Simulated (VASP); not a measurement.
Wanted: the native input for a VASP 6.6.1 run.

```yaml
Task: single point
Functional: PBEsol
Dispersion: D4
Potentials_or_basis: VASP PAW PBE potentials, release 64 (O, Hf_pv, C)
Cutoff: 520 eV
k_mesh: 12 × 12 × 1
Occupations: gaussian, width 0.04 eV
Spin: no spin polarisation
Dipole_correction: yes
Further_INCAR_settings: ALGO = Normal; EDIFF = 1e-06; NBANDS = 26; NELMDL = -8
```

The structure of Hf2CO2 lies in POSCAR:

```
Hf2CO2
1.0
    3.1854282926      0.0000000000      0.0000000000
   -1.5927141463      2.7586618233      0.0000000000
    0.0000000000      0.0000000000     25.9800000000
O Hf C
2 2 1
Direct
    0.3333333333      0.6666666667      0.5288269236
    0.6666666667      0.3333333333      0.7078959238
    0.6666666667      0.3333333333      0.5653745143
    0.3333333333      0.6666666667      0.6710968885
    0.0000000000      0.0000000000      0.6182273577
```

One way to write it, as run:

INCAR

```
SYSTEM = Hf2CO2
PREC = Accurate
ENCUT = 520
EDIFF = 1E-6
ISMEAR = 0
SIGMA = 0.04
LREAL = .FALSE.
LASPH = .TRUE.
NELM = 120
ALGO = Normal
ISIF = 2
LWAVE = .FALSE.
LCHARG = .TRUE.
LDIPOL = .TRUE.
IDIPOL = 3
DIPOL = 0.5 0.5 0.618
GGA = PS
IVDW = 13
LELF = .TRUE.
LVHAR = .TRUE.
LVACPOTAV = .TRUE.
NBANDS = 26
GGA_COMPAT = .FALSE.
NELMDL = -8
```

KPOINTS

```
regular mesh
0
G
  12 12 1
  0 0 0
```

Potentials or basis: VASP PAW PBE potentials, release 64 (O, Hf_pv, C).

Launch:

```console
$ cat potpaw_PBE.64/O/POTCAR potpaw_PBE.64/Hf_pv/POTCAR potpaw_PBE.64/C/POTCAR > POTCAR
$ mpirun -np 1 vasp_std > vasp.out
```

Results of the run:

The largest force is 0.185 eV/Å. The band gap on the k mesh is 0.81 eV (least direct gap 1.90 eV). The dispersion energy per atom is -0.082 eV and the ionisation potential of the upper face is 5.54 eV.

Caveat: the PAW data sets were made with another functional, which shifts forces and pressure a little; spin-orbit coupling is left out, which moves the levels of the heavy elements.

Run time: 3.4 min on 1 thread of Intel(R) Xeon(R) Processor (Emerald Rapids), with other jobs on the host, peak memory 0.39 GiB.
